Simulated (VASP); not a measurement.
# MnSi (P2_13) in VASP: single point with PBE

Aim: the single point of MnSi with PBE.

All numbers are computed with VASP 6.6.1; they aren't measurements. Logs are shortened: lines on timing, memory, paths and dates and some standing lists are left out, and cuts for length are marked.

### Step 1. The cell of the first run

Symmetry: P2_13, No. 198, cubic system. Conventional cell: a = 4.518 Å, b = 4.518 Å, c = 4.518 Å, α = 90.00°, β = 90.00°, γ = 90.00°. Within 3.0 Å of Mn (site symmetry 3) lie 7 Si at 2.28 to 2.53 Å and 6 Mn at 2.77 Å. Within 3.0 Å of Si (site symmetry 3) lie 7 Mn at 2.28 to 2.53 Å and 6 Si at 2.79 Å.

### Step 2. Single point, PBE, collinear spin, ferromagnetic start

The input, INCAR:

```
SYSTEM = MnSi
PREC     = Accurate       ! precision mode
ENCUT    = 520            ! plane-wave cutoff, eV
EDIFF    = 1E-6           ! SCF threshold, eV
ISMEAR   = 0              ! smearing method
SIGMA    = 0.1            ! smearing width, eV
LREAL    = .False.        ! projectors in reciprocal space
LASPH    = .True.         ! aspherical terms in the spheres
NELM     = 150            ! most SCF steps
ALGO     = Normal         ! electronic algorithm
ISIF     = 2              ! what is computed and relaxed
LWAVE    = .False.        ! write WAVECAR
LCHARG   = .False.        ! write CHGCAR
ISPIN    = 2              ! spin polarisation
MAGMOM   = 1.12 1.12 1.12 1.12 0 0 0 0 ! initial moments
LORBIT   = 11             ! projections on sites
LMAXMIX  = 4              ! l up to which the mixer works
GGA      = PE             ! functional
NBANDS   = 48             ! bands
```

The input, KPOINTS:

```
regular mesh
0
Gamma
  8 8 8
  0 0 0
```

The input, POSCAR:

```
MnSi
1.0
    4.5177116958      0.0000000000      0.0000000000
    0.0000000000      4.5177116958      0.0000000000
    0.0000000000      0.0000000000      4.5177116958
Mn Si
4 4
Direct
    0.1364058654      0.1364058654      0.1364058654
    0.3635941346      0.8635941346      0.6364058654
    0.6364058654      0.3635941346      0.8635941346
    0.8635941346      0.6364058654      0.3635941346
    0.8451873529      0.8451873529      0.8451873529
    0.6548126471      0.1548126471      0.3451873529
    0.3451873529      0.6548126471      0.1548126471
    0.1548126471      0.3451873529      0.6548126471
```

Potentials or basis: VASP PAW PBE potentials, release 64 (Mn_pv, Si).

On the command line:

```bash
$ cat potpaw_PBE.64/Mn_pv/POTCAR potpaw_PBE.64/Si/POTCAR > POTCAR
$ mpirun -np 1 vasp_std > vasp.out
```

OUTCAR:

```text
SYSTEM = MnSi
   PREC = Accurate
   ENCUT = 520
   EDIFF = 1E-6
   ISMEAR = 0
   LREAL = .False.
   LASPH = .True.
   NELM = 150
   ISIF = 2
   ISPIN = 2
   LORBIT = 11
   GGA = PE

 ion  position               nearest neighbor table
   1  0.136  0.136  0.136-   5 2.28   6 2.37   7 2.37   8 2.37   7 2.53   8 2.53   6 2.53   3 2.77
                             4 2.77   2 2.77   2 2.77   4 2.77   3 2.77
   2  0.364  0.864  0.636-   6 2.28   5 2.37   7 2.37   8 2.37   7 2.53   8 2.53   5 2.53   1 2.77
                             1 2.77   3 2.77   3 2.77   4 2.77   4 2.77
   3  0.636  0.364  0.864-   7 2.28   6 2.37   5 2.37   8 2.37   8 2.53   6 2.53   5 2.53   1 2.77
                             4 2.77   2 2.77   2 2.77   4 2.77   1 2.77
   4  0.864  0.636  0.364-   8 2.28   6 2.37   7 2.37   5 2.37   6 2.53   5 2.53   7 2.53   1 2.77
                             3 2.77   2 2.77   1 2.77   2 2.77   3 2.77
   5  0.845  0.845  0.845-   1 2.28   2 2.37   3 2.37   4 2.37   3 2.53   4 2.53   2 2.53   6 2.79
                             7 2.79   8 2.79   6 2.79   8 2.79   7 2.79
   6  0.655  0.155  0.345-   2 2.28   1 2.37   3 2.37   4 2.37   3 2.53   4 2.53   1 2.53   8 2.79
                             5 2.79   5 2.79   7 2.79   7 2.79   8 2.79
   7  0.345  0.655  0.155-   3 2.28   2 2.37   1 2.37   4 2.37   4 2.53   2 2.53   1 2.53   8 2.79
                             5 2.79   8 2.79   6 2.79   6 2.79   5 2.79
   8  0.155  0.345  0.655-   4 2.28   2 2.37   3 2.37   1 2.37   2 2.53   1 2.53   3 2.53   7 2.79
                             5 2.79   7 2.79   5 2.79   6 2.79   6 2.79

  LATTYP: Found a simple cubic cell.
 ALAT       =     4.5177116958

  Lattice vectors:

 A1 = (   4.5177116958,   0.0000000000,   0.0000000000)
 A2 = (   0.0000000000,   4.5177116958,   0.0000000000)
 A3 = (   0.0000000000,   0.0000000000,   4.5177116958)

Analysis of symmetry for initial positions (statically):
=====================================================================
 Subroutine PRICEL returns:
 Original cell was already a primitive cell.

 Routine SETGRP: Setting up the symmetry group for a
 simple cubic supercell.

 Subroutine GETGRP returns: Found 12 space group operations
 (whereof  3 operations were pure point group operations)
 out of a pool of 48 trial point group operations.

The static configuration has the point symmetry C_3 .
 The point group associated with its full space group is T   .

Analysis of symmetry for dynamics (positions and initial velocities):
=====================================================================
 Subroutine PRICEL returns:
 Original cell was already a primitive cell.

 Routine SETGRP: Setting up the symmetry group for a
 simple cubic supercell.

 Subroutine GETGRP returns: Found 12 space group operations
 (whereof  3 operations were pure point group operations)
 out of a pool of 48 trial point group operations.

The dynamic configuration has the point symmetry C_3 .
 The point group associated with its full space group is T   .

Analysis of structural, dynamic, and magnetic symmetry:
=====================================================================
 Subroutine PRICEL returns:
 Original cell was already a primitive cell.

 Routine SETGRP: Setting up the symmetry group for a
 simple cubic supercell.

 Subroutine GETGRP returns: Found 12 space group operations
 (whereof  3 operations were pure point group operations)
 out of a pool of 48 trial point group operations.

The overall configuration has the point symmetry C_3 .
 The point group associated with its full space group is T   .

 Subroutine INISYM returns: Found 12 space group operations
 (whereof  3 operations are pure point group operations),
 and found     1 'primitive' translations

----------------------------------------------------------------------------------------

                                     Primitive cell

  volume of cell :      92.2052

  direct lattice vectors                    reciprocal lattice vectors
     4.517711696  0.000000000  0.000000000     0.221351000  0.000000000  0.000000000
     0.000000000  4.517711696  0.000000000     0.000000000  0.221351000  0.000000000
     0.000000000  0.000000000  4.517711696     0.000000000  0.000000000  0.221351000

  length of vectors
     4.517711696  4.517711696  4.517711696     0.221351000  0.221351000  0.221351000

  position of ions in fractional coordinates (direct lattice)
     0.136405865  0.136405865  0.136405865
     0.363594135  0.863594135  0.636405865
     0.636405865  0.363594135  0.863594135
     0.863594135  0.636405865  0.363594135
     0.845187353  0.845187353  0.845187353
[... 80 lines left out ...]
   ISPIN  =      2    spin polarized calculation?
   LNONCOLLINEAR =      F non collinear calculations
   LSORBIT =      F    spin-orbit coupling
   LASPH  =      T    aspherical Exc in radial PAW
   ENCUT  =  520.0 eV  38.22 Ry    6.18 a.u.   8.40  8.40  8.40*2*pi/ulx,y,z
   NELM   =    150;   NELMIN=  2; NELMDL= -5     # of ELM steps
   EDIFF  = 0.1E-05   stopping-criterion for ELM
   LREAL  =      F    real-space projection
   EDIFFG = 0.1E-04   stopping-criterion for IOM
   NSW    =      0    number of steps for IOM
   IBRION =     -1    ionic relax: 0-MD 1-quasi-New 2-CG
   NFREE  =      0    steps in history (QN), initial steepest desc. (CG)
   ISIF   =      2    stress and relaxation
   ISYM   =      2    0-nonsym 1-usesym 2-fastsym
   POTIM  = 0.5000    time-step for ionic-motion
   TEBEG  =    0.0;   TEEND  =   0.0 temperature during run
   PSTRESS=    0.0 pullay stress
   NELECT =      68.0000    total number of electrons
   NUPDOWN=      -1.0000    fix difference up-down
   EMIN   =  10.00;   EMAX   =-10.00  energy-range for DOS
   EFERMI =   0.00;   METHOD = LEGACY
   ISMEAR =     0;   SIGMA  =   0.10  broadening in eV -4-tet -1-fermi 0-gaus
   EFERMI_NEDOS =   21; number of points for ismear=-14 and -15
   IALGO  =     38    algorithm
   IMIX   =      4    mixing-type and parameters
     AMIX     =   0.40;   BMIX     =  1.00
     AMIX_MAG =   1.60;   BMIX_MAG =  1.00
  volume/ion in A,a.u.               =      11.53        77.78
  Fermi-wavevector in a.u.,A,eV,Ry     =   1.479083  2.795062 29.765293  2.187687
  Thomas-Fermi vector in A             =   2.593285
   LORBIT       =     11    0 simple, 1 ext, 2 COOP (PROOUT), +10 PAW based schemes
   GGA     = PE    functional components
   LHFCALC =     F    Hartree Fock is set to
   AEXX    =    0.0000 exact exchange contribution
   IVDW    =     0    specifies the selected vdW correction
   LEPSILON=     F    determine dielectric tensor
   LRPA    =     F    only Hartree local field effects (RPA)
 spin polarized calculation
 Gauss-broadening in eV      SIGMA  =   0.10
  energy-cutoff  :      520.00
  volume of cell :       92.21
 maximum number of plane-waves:      2517
 NGX is ok and might be reduce to    36

 number of electron      68.0000034 magnetization       3.9217560

 Free energy of the ion-electron system (eV)
  ---------------------------------------------------
  ext. energy  EPLUGINS =         0.00000000
  ---------------------------------------------------
  free energy    TOTEN  =       -61.44219076 eV

  energy without entropy =      -61.42324964  energy(sigma->0) =      -61.43272020

 E-fermi :  11.1401     XC(G=0): -12.8219

 val. band max:       11.1263843336   @ k =   0.2500   0.0000   0.0000
 cond. band min:      11.1701429173   @ k =   0.3750   0.3750   0.0000
 fundamental gap:      0.0437585836
 Fermi energy:        11.1401332638

 spin component 1

 k-point     1 :       0.0000    0.0000    0.0000
  band No.  band energies     occupation
      1     -37.2632      1.00000
      2     -37.2632      1.00000
      3     -37.2632      1.00000
      4     -37.1895      1.00000
      5     -37.1895      1.00000
      6     -37.1850      1.00000
[... 1165 lines left out ...]
     45      15.2888      0.00000
     46      16.0858      0.00000

 [... further k-points ...]

 spin component 2

 k-point     1 :       0.0000    0.0000    0.0000
  band No.  band energies     occupation
      1     -36.2646      1.00000
      2     -36.2646      1.00000
      3     -36.2646      1.00000
      4     -36.1777      1.00000
      5     -36.0478      1.00000
      6     -36.0478      1.00000
[... 1165 lines left out ...]
     45      15.7525      0.00000
     46      16.4326      0.00000

 [... further k-points ...]

 [bands above 46 left out]

------------------------ aborting loop because EDIFF is reached ----------------------------------------

  FORCE on cell =-STRESS in cart. coord.  units (eV):
  Direction    XX          YY          ZZ          XY          YZ          ZX
  --------------------------------------------------------------------------------------
  -------------------------------------------------------------------------------------
  Total       -0.0187894     -0.0187894     -0.0187894     -0.0000000     -0.0000000      0.0000000
  in kB       -0.3264877     -0.3264877     -0.3264877     -0.0000000     -0.0000000      0.0000000
  external PRESSURE =      -0.3264877 kB  Pullay stress =       0.0000000 kB

 VOLUME and BASIS-vectors are now :
 -----------------------------------------------------------------------------
  energy-cutoff  :      520.00
  volume of cell :       92.21
      direct lattice vectors                 reciprocal lattice vectors
     4.517711696  0.000000000  0.000000000     0.221351000  0.000000000  0.000000000
     0.000000000  4.517711696  0.000000000     0.000000000  0.221351000  0.000000000
     0.000000000  0.000000000  4.517711696     0.000000000  0.000000000  0.221351000

 POSITION                                       TOTAL-FORCE (eV/Angst)
 -----------------------------------------------------------------------------------
      0.61624      0.61624      0.61624         0.007879      0.007879      0.007879
      1.64261      3.90147      2.87510        -0.007879     -0.007879      0.007879
      2.87510      1.64261      3.90147         0.007879     -0.007879     -0.007879
      3.90147      2.87510      1.64261        -0.007879      0.007879     -0.007879
      3.81831      3.81831      3.81831        -0.001285     -0.001285     -0.001285
      2.95825      0.69940      1.55946         0.001285      0.001285     -0.001285
      1.55946      2.95825      0.69940        -0.001285      0.001285      0.001285
      0.69940      1.55946      2.95825         0.001285     -0.001285      0.001285
 -----------------------------------------------------------------------------------
    total drift:                               -0.000001     -0.000001      0.000000

  FREE ENERGIE OF THE ION-ELECTRON SYSTEM (eV)
  ---------------------------------------------------
  free  energy   TOTEN  =       -61.4421907642 eV

  energy  without entropy=      -61.4232496361  energy(sigma->0) =      -61.43272020

 total charge

# of ion       s       p       d       tot
------------------------------------------
    1        0.334   6.388   5.290  12.012
    2        0.334   6.388   5.290  12.012
    3        0.334   6.388   5.290  12.012
    4        0.334   6.388   5.290  12.012
    5        0.744   0.906   0.000   1.649
    6        0.744   0.906   0.000   1.649
    7        0.744   0.906   0.000   1.649
    8        0.744   0.906   0.000   1.649
--------------------------------------------------
tot          4.310  29.176  21.159  54.645

 magnetization (x)

# of ion       s       p       d       tot
------------------------------------------
    1        0.001   0.007   1.032   1.039
    2        0.001   0.007   1.032   1.039
    3        0.001   0.007   1.032   1.039
    4        0.001   0.007   1.032   1.039
    5       -0.013  -0.035   0.000  -0.048
    6       -0.013  -0.035   0.000  -0.048
    7       -0.013  -0.035   0.000  -0.048
    8       -0.013  -0.035   0.000  -0.048
--------------------------------------------------
tot         -0.048  -0.113   4.127   3.966
```

Wall time 5 min (1 thread of Intel Xeon Platinum 8488C (Sapphire Rapids), shared host); peak memory 0.41 GiB.

Results:

| Quantity | Value |
| --- | --- |
| Free energy | -61.4422 eV |
| Pressure | 0.0 GPa |
| Largest force | 0.014 eV/Å |
| Net moment | 3.92 μB per cell |
| Site moments | Mn +1.04; Si -0.05 μB |
| Valence electrons inside the program's atomic spheres | Mn 12.01; Si 1.65 |

Forces on the atoms (eV/Å):
```
Mn   0.008  0.008  0.008
Mn  -0.008 -0.008  0.008
Mn   0.008 -0.008 -0.008
Mn  -0.008  0.008 -0.008
Si  -0.001 -0.001 -0.001
Si   0.001  0.001 -0.001
Si  -0.001  0.001  0.001
Si   0.001 -0.001  0.001
```

Levels at points of the mesh, in eV from the Fermi level:
Spin up:
```tsv
k point	band 34	band 35	band 36	band 37	band 38	band 39
(0.00, 0.00, 0.00)	-0.38	-0.32	-0.32	0.77	0.77	0.77
(0.50, 0.00, 0.00)	-0.62	-0.13	-0.13	0.30	0.30	1.83
(0.50, 0.50, 0.00)	-1.05	-0.59	-0.59	0.76	0.76	1.31
(0.50, 0.50, 0.50)	-0.70	-0.70	-0.70	0.61	0.61	0.61
```
Spin down:
| k point | band 28 | band 29 | band 30 | band 31 | band 32 | band 33 | band 34 | band 35 | band 36 | band 37 |
| --- | --- | --- | --- | --- | --- | --- | --- | --- | --- | --- |
| (0.00, 0.00, 0.00) | -1.90 | -1.41 | -1.41 | -1.41 | 0.66 | 0.66 | 0.66 | 0.99 | 0.99 | 1.56 |
| (0.50, 0.00, 0.00) | -1.85 | -1.20 | -1.20 | -0.43 | -0.43 | 0.59 | 0.59 | 0.89 | 0.89 | 1.06 |
| (0.50, 0.50, 0.00) | -0.99 | -0.63 | -0.63 | -0.52 | -0.52 | -0.27 | -0.27 | 0.60 | 0.60 | 1.45 |
| (0.50, 0.50, 0.50) | -1.89 | 0.06 | 0.06 | 0.06 | 0.06 | 0.23 | 0.23 | 0.23 | 0.23 | 1.27 |
